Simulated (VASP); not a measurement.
A run of VASP 6.6.1 is set up as follows.

File INCAR:

```
PREC     = Accurate       # precision mode
ENCUT    = 600            # plane-wave cutoff, eV
EDIFF    = 1E-6           # SCF threshold, eV
ISMEAR   = 0              # smearing method
SIGMA    = 0.2            # smearing width, eV
LREAL    = F              # projectors in reciprocal space
LASPH    = T              # aspherical terms in the spheres
NELM     = 120            # most SCF steps
ALGO     = Normal         # electronic algorithm
ISIF     = 2              # what is computed and relaxed
LWAVE    = F              # write WAVECAR
LCHARG   = T              # write CHGCAR
GGA      = PE             # functional
LELF     = T              # ELF
LVHAR    = T            
NBANDS   = 31             # bands
GGA_COMPAT= F
```

File KPOINTS:

```
Automatic mesh
0
Gamma
  3 3 3
```

POSCAR

```
Be3CdTe4
1.0
    3.5008813965     -3.6351072940      0.0000000000
    3.5008813965      3.6351072940      0.0000000000
    0.0000000000      0.0000000000      7.5383854876
Be Cd Te
3 1 4
Direct
    0.0000000000      0.0000000000      0.0000000000
    0.6831956460      0.6831956460      0.0000000000
    0.3168043540      0.3168043540      0.0000000000
    0.0000000000      0.0000000000      0.5000000000
    0.0000000000      0.5000000000      0.2264354800
    0.5000000000      0.0000000000      0.7735645200
    0.0000000000      0.5000000000      0.7735645200
    0.5000000000      0.0000000000      0.2264354800
```

Potentials or basis: VASP PAW PBE potentials, release 64 (Be, Cd, Te).

Run with:

```console
$ cat potpaw_PBE.64/Be/POTCAR potpaw_PBE.64/Cd/POTCAR potpaw_PBE.64/Te/POTCAR > POTCAR
$ mpirun -np 1 vasp_std > vasp.out
```

Q: What does it give for the band gap on the k mesh?

A: Zero (bands 21 and 22 overlap by 0.60 eV).

Q: Estimate the pressure.

A: -0.1 GPa.

Q: Predict the largest force.

A: 0.020 eV/Å.

Stress tensor (GPa, compression positive):
```
-0.28  0.00  0.00
 0.00  0.04  0.00
 0.00  0.00  0.04
```

Caveat: the k points lie up to 0.42 Å⁻¹ apart, too coarse for converged energies and pressures of a metal; semilocal functionals underestimate gaps, and a narrow one can read as zero; spin-orbit coupling is left out, which moves the levels of the heavy elements.

Timing: the PBE single point behind this (8 atoms in its input) took 65 s of wall time on one MPI rank of Intel Xeon (Emerald Rapids). The host was shared with other jobs, which can slow a run.
